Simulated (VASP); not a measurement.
# PbO: single point with PBE

System: PbO, a sheet with vacuum.

```
Pb O
1.0
     4.73436    0.00000    0.00000
     0.00000    4.73436    0.00000
     0.00000    0.00000   31.41520
Pb O
2 2
Direct
  0.00000 0.00000 0.27510
  0.50000 0.50000 0.27510
  0.00000 0.50000 0.25641
  0.50000 0.00000 0.25641
```

* Program: VASP 6.6.1
* Task: single point
* Functional: PBE
* Potentials or basis: VASP PAW PBE potentials, release 64 (Pb_d, O)
* Cutoff: 520 eV
* k mesh: 6 × 6 × 1
* Occupations: gaussian, width 0.02 eV
* Spin: no spin polarisation
* Dipole correction: yes
* k mesh for the DOS: 9 × 9 × 1
* Occupations for the DOS: tetrahedron
* Further INCAR settings: ALGO = Normal; EDIFF = 1e-06; NBANDS = 28; NELMDL = -8

| Property | Result |
| --- | --- |
| Valence electrons inside the program's atomic spheres | Pb 11.83; O 4.89 |

Levels at points of the mesh, in eV from the valence-band top:
| k point | band 18 | band 19 | band 20 | band 21 | band 22 | band 23 |
| --- | --- | --- | --- | --- | --- | --- |
| (0.00, 0.00, 0.00) | -2.00 | -1.62 | -0.97 | 1.54 | 3.87 | 3.88 |

Wall time 12 min on 1 thread of AMD EPYC 9755 128-Core Processor, with other jobs on the host, peak memory 0.68 GiB.

Caveat: spin-orbit coupling is left out, which moves the levels of the heavy elements.
